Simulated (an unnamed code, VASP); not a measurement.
# Sr in VASP and in the unnamed code

```
Sr
1.0
    -2.42500    2.42500    2.42500
     2.42500   -2.42500    2.42500
     2.42500    2.42500   -2.42500
Sr
1
Direct
  0.00000 0.00000 0.00000
```

Alike in both runs: task single point; functional PBEsol; k mesh 12 × 12 × 12; occupations fermi-dirac, width 0.05 eV; no spin polarisation.

|  | VASP | unnamed code |
| --- | --- | --- |
| version | VASP 6.6.1 | unnamed code |
| potentials or method | VASP PAW PBE potentials, release 64 (Sr_sv), cutoff 520 eV | all-electron LAPW, scalar-relativistic |

```tsv
	VASP	unnamed code	unnamed code less VASP
pressure (GPa)	-1.1	-1.1	-0.01
```

VASP's potentials were made for PBE, not for PBEsol. The unnamed code ran all-electron here, and VASP with PAW potentials.

Cost of the runs:

|  | VASP | unnamed code |
| --- | --- | --- |
| wall time | not given | 4.2 s |
| run on | 1 core | 1 thread |
| processor | Intel Xeon Platinum 8488C (Sapphire Rapids) | Arm Neoverse V2 |
| launch command | `mpirun -np 1 vasp_std > vasp.out` | `dft run input.yaml --threads 1 --pin off --max-ram 2048MiB --backend cpu --events-out ev --progress --plain --runs-dir out` |

Each run was timed once on a shared host, so it is rough. A run may also have computed things that aren't shown. The unnamed code was a development build. These times show the scale of the cost.
